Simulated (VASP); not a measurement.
# TaTe (Pm-3m) in VASP: further runs

TaTe is run at these levels: revPBE, PBE, PBEsol, PBE+D4; tasks: single point, relaxation of cell and atoms.

Everything below comes from runs of VASP 6.6.1. Logs are shortened: lines on timing, memory, paths and dates and some standing lists are left out, and cuts for length are marked.

**1. The cell of the first run**

It takes space group Pm-3m (No. 221, cubic). The conventional cell has a = 3.617 Å, b = 3.617 Å, c = 3.617 Å, α = 90.00°, β = 90.00°, γ = 90.00°. Within 4.1 Å of Ta (site symmetry m-3m) lie 8 Te at 3.13 Å and 6 Ta at 3.62 Å. Te (site symmetry m-3m) has 8 Ta at 3.13 Å and 6 Te at 3.62 Å within 4.1 Å.

**2. Single point, revPBE**

Contents of INCAR:

```
  PREC = Accurate
  ENCUT = 500
  EDIFF = 1E-6
  ISMEAR = -1
  SIGMA = 0.05
  LREAL = False
  LASPH = True
  NELM = 120
  ALGO = Normal
  ISIF = 2
  LWAVE = False
  LCHARG = False
  GGA = RE
  NBANDS = 16
  GGA_COMPAT = False
```

Contents of KPOINTS:

```
regular mesh
0
Gamma
  7 7 7
```

Contents of POSCAR:

```
TaTe
1.0
    3.6169455900      0.0000000000      0.0000000000
    0.0000000000      3.6169455900      0.0000000000
    0.0000000000      0.0000000000      3.6169455900
Ta Te
1 1
Direct
    0.0000000000      0.0000000000      0.0000000000
    0.5000000000      0.5000000000      0.5000000000
```

Potentials or basis: VASP PAW PBE potentials, release 64 (Ta_pv, Te).

The run is started by

```sh
$ cat potpaw_PBE.64/Ta_pv/POTCAR potpaw_PBE.64/Te/POTCAR > POTCAR
$ mpirun -np 1 vasp_std > vasp.out
```

OUTCAR:

```text
PREC = Accurate
   ENCUT = 500
   EDIFF = 1E-6
   ISMEAR = -1
   LREAL = False
   LASPH = True
   NELM = 120
   ISIF = 2
   GGA = RE

 ion  position               nearest neighbor table
   1  0.000  0.000  0.000-   2 3.13   2 3.13   2 3.13   2 3.13   2 3.13   2 3.13   2 3.13   2 3.13

   2  0.500  0.500  0.500-   1 3.13   1 3.13   1 3.13   1 3.13   1 3.13   1 3.13   1 3.13   1 3.13

  LATTYP: Found a simple cubic cell.
 ALAT       =     3.6169455900

  Lattice vectors:

 A1 = (   3.6169455900,   0.0000000000,   0.0000000000)
 A2 = (   0.0000000000,   3.6169455900,   0.0000000000)
 A3 = (   0.0000000000,   0.0000000000,   3.6169455900)

Analysis of symmetry for initial positions (statically):
=====================================================================
 Subroutine PRICEL returns:
 Original cell was already a primitive cell.

 Routine SETGRP: Setting up the symmetry group for a
 simple cubic supercell.

 Subroutine GETGRP returns: Found 48 space group operations
 (whereof 48 operations were pure point group operations)
 out of a pool of 48 trial point group operations.

The static configuration has the point symmetry O_h .

Analysis of symmetry for dynamics (positions and initial velocities):
=====================================================================
 Subroutine PRICEL returns:
 Original cell was already a primitive cell.

 Routine SETGRP: Setting up the symmetry group for a
 simple cubic supercell.

 Subroutine GETGRP returns: Found 48 space group operations
 (whereof 48 operations were pure point group operations)
 out of a pool of 48 trial point group operations.

The dynamic configuration has the point symmetry O_h .

 Subroutine INISYM returns: Found 48 space group operations
 (whereof 48 operations are pure point group operations),
 and found     1 'primitive' translations

----------------------------------------------------------------------------------------

                                     Primitive cell

  volume of cell :      47.3180

  direct lattice vectors                    reciprocal lattice vectors
     3.616945590  0.000000000  0.000000000     0.276476374  0.000000000  0.000000000
     0.000000000  3.616945590  0.000000000     0.000000000  0.276476374  0.000000000
     0.000000000  0.000000000  3.616945590     0.000000000  0.000000000  0.276476374

  length of vectors
     3.616945590  3.616945590  3.616945590     0.276476374  0.276476374  0.276476374

  position of ions in fractional coordinates (direct lattice)
     0.000000000  0.000000000  0.000000000
     0.500000000  0.500000000  0.500000000

  ion indices of the primitive-cell ions
   primitive index   ion index
                 1           1
                 2           2

----------------------------------------------------------------------------------------

 KPOINTS: regular mesh

Automatic generation of k-mesh.
 Grid dimensions read from file:
 generate k-points for:    7    7    7

 Generating k-lattice:

  Cartesian coordinates                     Fractional coordinates (reciprocal lattice)
     0.039496625  0.000000000  0.000000000     0.142857143  0.000000000  0.000000000
     0.000000000  0.039496625  0.000000000     0.000000000  0.142857143  0.000000000
     0.000000000  0.000000000  0.039496625     0.000000000  0.000000000  0.142857143

  Length of vectors
     0.039496625  0.039496625  0.039496625

  Shift w.r.t. Gamma in fractional coordinates (k-lattice)
     0.000000000  0.000000000  0.000000000

 Subroutine IBZKPT returns following result:
 ===========================================

 Found     20 irreducible k-points:

 Following reciprocal coordinates:
            Coordinates               Weight
  0.000000  0.000000  0.000000      1.000000
  0.142857  0.000000  0.000000      6.000000
  0.285714  0.000000  0.000000      6.000000
  0.428571  0.000000  0.000000      6.000000
  0.142857  0.142857  0.000000     12.000000
  0.285714  0.142857  0.000000     24.000000
[... 12 lines left out ...]
  0.428571  0.428571  0.285714     24.000000
  0.428571  0.428571  0.428571      8.000000
   k-points           NKPTS =     20   k-points in BZ     NKDIM =     20   number of bands    NBANDS=     16
   number of dos      NEDOS =    301   number of ions     NIONS =      2
   total plane-waves  NPLWV =  21952
   dimension x,y,z NGX =    28 NGY =   28 NGZ =   28
   dimension x,y,z NGXF=    56 NGYF=   56 NGZF=   56
   ions per type =               1   1
   NGX,Y,Z   is equivalent  to a cutoff of  12.87, 12.87, 12.87 a.u.
   NGXF,Y,Z  is equivalent  to a cutoff of  25.74, 25.74, 25.74 a.u.
 SYSTEM =  unknown system
   PREC   = accura    normal or accurate (medium, high low for compatibility)
   ISTART =      0    job   : 0-new  1-cont  2-samecut
   ICHARG =      2    charge: 1-file 2-atom 10-const
   ISPIN  =      1    spin polarized calculation?
   LNONCOLLINEAR =      F non collinear calculations
   LSORBIT =      F    spin-orbit coupling
   LASPH  =      T    aspherical Exc in radial PAW
   ENCUT  =  500.0 eV  36.75 Ry    6.06 a.u.   6.59  6.59  6.59*2*pi/ulx,y,z
   NELM   =    120;   NELMIN=  2; NELMDL= -5     # of ELM steps
   EDIFF  = 0.1E-05   stopping-criterion for ELM
   LREAL  =      F    real-space projection
[... 7 lines left out ...]
   TEBEG  =    0.0;   TEEND  =   0.0 temperature during run
   PSTRESS=    0.0 pullay stress
   NELECT =      17.0000    total number of electrons
   NUPDOWN=      -1.0000    fix difference up-down
   EMIN   =  10.00;   EMAX   =-10.00  energy-range for DOS
   EFERMI =   0.00;   METHOD = LEGACY
   ISMEAR =    -1;   SIGMA  =   0.05  broadening in eV -4-tet -1-fermi 0-gaus
   EFERMI_NEDOS =   21; number of points for ismear=-14 and -15
   IALGO  =     38    algorithm
   IMIX   =      4    mixing-type and parameters
     AMIX     =   0.40;   BMIX     =  1.00
     AMIX_MAG =   1.60;   BMIX_MAG =  1.00
  volume/ion in A,a.u.               =      23.66       159.66
  Fermi-wavevector in a.u.,A,eV,Ry     =   1.163811  2.199284 18.428496  1.354456
  Thomas-Fermi vector in A             =   2.300356
   LORBIT       =      0    0 simple, 1 ext, 2 COOP (PROOUT), +10 PAW based schemes
   GGA     = RE    functional components
   LHFCALC =     F    Hartree Fock is set to
   AEXX    =    0.0000 exact exchange contribution
   IVDW    =     0    specifies the selected vdW correction
   LEPSILON=     F    determine dielectric tensor
   LRPA    =     F    only Hartree local field effects (RPA)
 non-spin polarized calculation
  energy-cutoff  :      500.00
  volume of cell :       47.32
 maximum number of plane-waves:      1225
 NGX is ok and might be reduce to    28
   NGX = 13   NGY = 13   NGZ = 13

 number of electron      17.0000002 magnetization

 Free energy of the ion-electron system (eV)
  ---------------------------------------------------
  ext. energy  EPLUGINS =         0.00000000
  ---------------------------------------------------
  free energy    TOTEN  =       -13.41388466 eV

  energy without entropy =      -13.39034990  energy(sigma->0) =      -13.40211728

 E-fermi :   7.8735     XC(G=0): -11.0590

 val. band max:        7.8369603091   @ k =   0.4286   0.4286   0.1429
 cond. band min:       7.8873892367   @ k =   0.2857   0.0000   0.0000
 fundamental gap:      0.0504289276
 Fermi energy:         7.8734521958

 k-point     1 :       0.0000    0.0000    0.0000
  band No.  band energies     occupation
      1     -27.5770      2.00000
      2     -27.5770      2.00000
      3     -27.5770      2.00000
      4      -5.9017      2.00000
      5       5.6133      2.00000
      6       5.6133      2.00000
[... 8 lines left out ...]
     15      15.5411      0.00000
     16      19.8262      0.00000

 k-point     2 :       0.1429    0.0000    0.0000
  band No.  band energies     occupation
      1     -27.5910      2.00000
      2     -27.5757      2.00000
      3     -27.5757      2.00000
      4      -5.7021      2.00000
      5       4.0075      2.00000
      6       5.7206      2.00000
[... 8 lines left out ...]
     15      16.1301      0.00000
     16      18.6558      0.00000

 k-point     3 :       0.2857    0.0000    0.0000
  band No.  band energies     occupation
      1     -27.6222      2.00000
      2     -27.5728      2.00000
      3     -27.5728      2.00000
      4      -5.1697      2.00000
      5       1.9044      2.00000
      6       5.5544      2.00000
[... 8 lines left out ...]
     15      16.2358      0.00000
     16      16.3658      0.00000

 k-point     4 :       0.4286    0.0000    0.0000
  band No.  band energies     occupation
      1     -27.6471      2.00000
      2     -27.5704      2.00000
      3     -27.5704      2.00000
      4      -4.5958      2.00000
      5       0.4897      2.00000
      6       5.2608      2.00000
[... 8 lines left out ...]
     15      13.9442      0.00000
     16      14.5469      0.00000

 k-point     5 :       0.1429    0.1429    0.0000
  band No.  band energies     occupation
      1     -27.5900      2.00000
      2     -27.5891      2.00000
      3     -27.5744      2.00000
      4      -5.5133      2.00000
      5       3.8843      2.00000
      6       4.3565      2.00000
[... 8 lines left out ...]
     15      15.9734      0.00000
     16      16.7366      0.00000

 k-point     6 :       0.2857    0.1429    0.0000
  band No.  band energies     occupation
      1     -27.6206      2.00000
      2     -27.5864      2.00000
      3     -27.5716      2.00000
      4      -5.0143      2.00000
      5       2.0725      2.00000
      6       4.4522      2.00000
[... 8 lines left out ...]
     15      14.5624      0.00000
     16      16.2639      0.00000
[... 191 lines left out ...]
 k-point    17 :       0.2857    0.2857    0.2857
  band No.  band energies     occupation
      1     -27.6138      2.00000
      2     -27.6113      2.00000
      3     -27.6113      2.00000
      4      -4.0978      2.00000
      5       3.1190      2.00000
      6       3.1190      2.00000
[... 8 lines left out ...]
     15      14.5835      0.00000
     16      17.6587      0.00000

 k-point    18 :       0.4286    0.2857    0.2857
  band No.  band energies     occupation
      1     -27.6359      2.00000
      2     -27.6103      2.00000
      3     -27.6086      2.00000
      4      -3.7278      2.00000
      5       2.0687      2.00000
      6       3.0407      2.00000
[... 8 lines left out ...]
     15      13.9079      0.00000
     16      17.2264      0.00000

 k-point    19 :       0.4286    0.4286    0.2857
  band No.  band energies     occupation
      1     -27.6330      2.00000
      2     -27.6327      2.00000
      3     -27.6068      2.00000
      4      -3.3777      2.00000
      5       2.3527      2.00000
      6       2.3863      2.00000
[... 8 lines left out ...]
     15      13.5337      0.00000
     16      15.3784      0.00000

 k-point    20 :       0.4286    0.4286    0.4286
  band No.  band energies     occupation
      1     -27.6302      2.00000
      2     -27.6297      2.00000
      3     -27.6297      2.00000
      4      -2.9291      2.00000
      5       2.2478      2.00000
      6       2.2478      2.00000
[... 8 lines left out ...]
     15      12.2867      0.00000
     16      13.2544      0.00000

------------------------ aborting loop because EDIFF is reached ----------------------------------------

  FORCE on cell =-STRESS in cart. coord.  units (eV):
  Direction    XX          YY          ZZ          XY          YZ          ZX
  --------------------------------------------------------------------------------------
  -------------------------------------------------------------------------------------
  Total       -4.4816870     -4.4816870     -4.4816870     -0.0000000      0.0000000      0.0000000
  in kB     -151.7491183   -151.7491183   -151.7491183     -0.0000000      0.0000000      0.0000000
  external PRESSURE =    -151.7491183 kB  Pullay stress =       0.0000000 kB

 VOLUME and BASIS-vectors are now :
 -----------------------------------------------------------------------------
  energy-cutoff  :      500.00
  volume of cell :       47.32
      direct lattice vectors                 reciprocal lattice vectors
     3.616945590  0.000000000  0.000000000     0.276476374  0.000000000  0.000000000
     0.000000000  3.616945590  0.000000000     0.000000000  0.276476374  0.000000000
     0.000000000  0.000000000  3.616945590     0.000000000  0.000000000  0.276476374

 POSITION                                       TOTAL-FORCE (eV/Angst)
 -----------------------------------------------------------------------------------
      0.00000      0.00000      0.00000         0.000000      0.000000      0.000000
      1.80847      1.80847      1.80847         0.000000      0.000000      0.000000
 -----------------------------------------------------------------------------------
    total drift:                               -0.000000      0.000000     -0.000000

  FREE ENERGIE OF THE ION-ELECTRON SYSTEM (eV)
  ---------------------------------------------------
  free  energy   TOTEN  =       -13.4138846642 eV

  energy  without entropy=      -13.3903499030  energy(sigma->0) =      -13.40211728
```

Run time: 10 s. Hardware: 1 thread of Intel Xeon 8481C, shared host; peak memory 0.16 GiB.

What came out:

| Property | Result |
| --- | --- |
| Free energy | -13.4139 eV |
| Pressure | -15.2 GPa |
| Band gap on the k mesh | zero (an odd number of electrons rules out a gap without spin polarisation) |

Caveat: the cell stands under tension; the PAW data sets were made with another functional, which shifts forces and pressure a little; spin-orbit coupling is left out, which moves the levels of the heavy elements; an odd number of electrons without spin polarisation forces a metal; a magnetic or distorted state may lie lower.

**3. Single point, PBE (22.24 Å³/atom)**

This run uses another cell than the first one, of 22.24 Å³/atom.

Contents of INCAR:

```
PREC = Accurate
ENCUT = 500
EDIFF = 1E-6
ISMEAR = -1
SIGMA = 0.05
LREAL = F
LASPH = T
NELM = 120
ALGO = Normal
ISIF = 2
LWAVE = F
LCHARG = F
GGA = PE
NBANDS = 16
GGA_COMPAT = F
```

KPOINTS is that of step 2.

Contents of POSCAR:

```
TaTe
1.0
    3.5431096559      0.0000000000      0.0000000000
    0.0000000000      3.5431096559      0.0000000000
    0.0000000000      0.0000000000      3.5431096559
Ta Te
1 1
Direct
    0.0000000000      0.0000000000      0.0000000000
    0.5000000000      0.5000000000      0.5000000000
```

Potentials or basis: VASP PAW PBE potentials, release 64 (Ta_pv, Te).

The run is started by

```sh
$ cat potpaw_PBE.64/Ta_pv/POTCAR potpaw_PBE.64/Te/POTCAR > POTCAR
$ mpirun -np 1 vasp_std > vasp.out
```

Wall time 17 s (1 thread of Intel Xeon 8481C, shared host); peak memory 0.16 GiB.

Results (log left out):

```
Free energy            : -14.3769 eV
Pressure               : -12.1 GPa
Band gap on the k mesh : zero (an odd number of electrons rules out a gap without spin polarisation)
```

Levels at points of the mesh, in eV from the Fermi level:
| k point | band 4 | band 5 | band 6 | band 7 | band 8 | band 9 | band 10 | band 11 | band 12 | band 13 |
| --- | --- | --- | --- | --- | --- | --- | --- | --- | --- | --- |
| (0.00, 0.00, 0.00) | -14.19 | -2.47 | -2.47 | -1.58 | -1.58 | -1.58 | 0.96 | 1.13 | 1.13 | 1.13 |

Caveat: the cell stands under tension; spin-orbit coupling is left out, which moves the levels of the heavy elements; an odd number of electrons without spin polarisation forces a metal; a magnetic or distorted state may lie lower.

(Continued in part 2 of 2.)

The gap in the log of VASP goes by the Fermi energy; the results here count the filled bands.